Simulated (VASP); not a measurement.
Input of a VASP 6.6.1 run:

File INCAR:

```
PREC = Accurate
ENCUT = 600
EDIFF = 1E-6
ISMEAR = 0
SIGMA = 0.1
LREAL = False
LASPH = True
NELM = 120
ALGO = Normal
ISIF = 2
LWAVE = False
LCHARG = True
GGA = PS
LELF = True
LVHAR = True
NBANDS = 16
GGA_COMPAT = False
```

The input KPOINTS:

```
regular mesh
0
Gamma
  14 14 14
```

File POSCAR:

```
CoSi2
1.0
    0.0000000000      2.6564107517      2.6564107517
    2.6564107517      0.0000000000      2.6564107517
    2.6564107517      2.6564107517      0.0000000000
Co Si
1 2
Direct
    0.0000000000      0.0000000000      0.0000000000
    0.2500000000      0.2500000000      0.2500000000
    0.7500000000      0.7500000000      0.7500000000
```

Potentials or basis: VASP PAW PBE potentials, release 64 (Co, Si).

The run is started by

```bash
$ cat potpaw_PBE.64/Co/POTCAR potpaw_PBE.64/Si/POTCAR > POTCAR
$ mpirun -np 1 vasp_std > vasp.out
```

What does it give for the pressure?

0.0 GPa.

What does it give for the band gap on the k mesh?

Zero (an odd number of electrons rules out a gap without spin polarisation).

Caveat: the PAW data sets were made with another functional, which shifts forces and pressure a little; an odd number of electrons without spin polarisation forces a metal; a magnetic or distorted state may lie lower. Spin polarisation is off, so any magnetic state and its effect on volume and gap are missing.

The PBEsol single point behind this (3 atoms in its input) took 2.6 min of wall time on one MPI rank of Intel Xeon 8481C. The host was shared, so the time is rough.
